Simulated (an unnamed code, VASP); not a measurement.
**Two plane-wave programs on MgNi3Te4**

File INCAR:

```
PREC = Accurate
ENCUT = 600
EDIFF = 1E-6
ISMEAR = 0
SIGMA = 0.1
LREAL = F
LASPH = T
NELM = 120
ALGO = Normal
ISIF = 2
LWAVE = F
LCHARG = F
GGA = PE
NBANDS = 38
GGA_COMPAT = F
```

KPOINTS

```
Automatic mesh
0
Gamma
  6 6 2
```

Contents of POSCAR:

```
MgNi3Te4
1.0
    4.1015158000      0.0000000000      0.0000000000
   -2.0507579000      3.5520168000      0.0000000000
    0.0000000000      0.0000000000     11.2347574000
Mg Ni Te
1 3 4
Direct
    0.0000000000      0.0000000000      0.0000000000
    0.0000000000      0.0000000000      0.5000000000
    0.0000000000      0.0000000000      0.2618430000
    0.0000000000      0.0000000000      0.7381570000
    0.3333333000      0.6666667000      0.1563150000
    0.3333333000      0.6666667000      0.6113180000
    0.6666667000      0.3333333000      0.3886820000
    0.6666667000      0.3333333000      0.8436850000
```

Input for the unnamed code:

```yaml
crystal:
  lattice:
    - [4.1015158, 0.0, 0.0]
    - [-2.0507579, 3.5520168, 0.0]
    - [0.0, 0.0, 11.2347574]
  atoms:
    - { symbol: Mg, position: [0.0, 0.0, 0.0] }
    - { symbol: Ni, position: [0.0, 0.0, 0.5] }
    - { symbol: Ni, position: [0.0, 0.0, 0.261843] }
    - { symbol: Ni, position: [0.0, 0.0, 0.738157] }
    - { symbol: Te, position: [0.3333333, 0.6666667, 0.156315] }
    - { symbol: Te, position: [0.3333333, 0.6666667, 0.611318] }
    - { symbol: Te, position: [0.6666667, 0.3333333, 0.388682] }
    - { symbol: Te, position: [0.6666667, 0.3333333, 0.843685] }
basis:
  ecutwfc: 420
kpoints:
  mp_grid: { grid: [6, 6, 2] }
hamiltonian:
  xc: pbe
scf:
  occupations: { method: gaussian, width: 0.1 }
  lower_state_search: "off"
output:
  forces: true
  stress: true
  eigenvalues: true
```

Alike in both runs: task single point; functional PBE; k mesh 6 × 6 × 2; occupations gaussian, width 0.1 eV; no spin polarisation.

|  | VASP | unnamed code |
| --- | --- | --- |
| version | VASP 6.6.1 | unnamed code |
| potentials or method | VASP PAW PBE potentials, release 64 (Mg, Ni, Te) | scalar-relativistic, plane waves, PAW |
| plane-wave cutoff (eV) | 600 | 420 |
| valence electrons in the cell | 56 | 128 |

|  | VASP | unnamed code | unnamed code less VASP |
| --- | --- | --- | --- |
| gap on the k mesh at the Fermi level (eV) | none | none | - |
| pressure (GPa) | 0.0 | 0.1 | +0.03 |
| traceless stress, the component that is largest in VASP (GPa) | -0.09 | -0.10 | -0.003 |
| rms of the force components (eV/Å) | 0.032 | 0.031 | -0.0006 |

Atom by atom the forces differ by 0.002 eV/Å (rms over components). A gap of «none» marks a metal or a gap that the smearing closes. VASP's potentials hold 56 valence electrons a cell and the unnamed code's 128, so a difference there can come from the potentials and not from the codes.

Spin-orbit coupling is off throughout.

Run times:

|  | unnamed code | VASP |
| --- | --- | --- |
| wall time | 2.9 s | not given |
| run on | 4 threads | 1 core |
| processor | Arm Neoverse V2 | Intel Xeon 6975P-C (Granite Rapids) |
| launch command | `dft run input.yaml --threads 4 --pin off --max-ram 8192MiB --backend cpu --events-out ev --progress --plain --runs-dir out` | `mpirun -np 1 vasp_std > vasp.out` |

Each time is that of a single run on a host shared with other jobs, which can slow it. A time includes anything else that the run computed. The unnamed code was a development build.
